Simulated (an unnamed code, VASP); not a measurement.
Two plane-wave programs on Ge

```
Ge
1.0
     0.00000    2.88574    5.11566
     2.63050    0.00000    5.11566
     2.63050    2.88574    0.00000
Ge
4
Direct
  0.78187 0.78187 0.21813
  0.21813 0.21813 0.78187
  0.27351 0.72649 0.27351
  0.72649 0.27351 0.72649
```

Alike in both runs: task single point; functional r2SCAN; k mesh 6 × 6 × 6; occupations fermi-dirac, width 0.1 eV; no spin polarisation.

```csv
,VASP,unnamed code
version,VASP 6.6.1,unnamed code
potentials or method,"VASP PAW PBE potentials, release 64 (Ge_d), cutoff 520 eV","plane waves, PAW"
valence electrons in the cell,56,56
```

|  | VASP | unnamed code | unnamed code less VASP |
| --- | --- | --- | --- |
| rms of the force components (eV/Å) | 0.022 | 0.022 | +0.0005 |

VASP's potentials were made for PBE, not for r2SCAN. Atom by atom the forces differ by 0.002 eV/Å (rms over components).
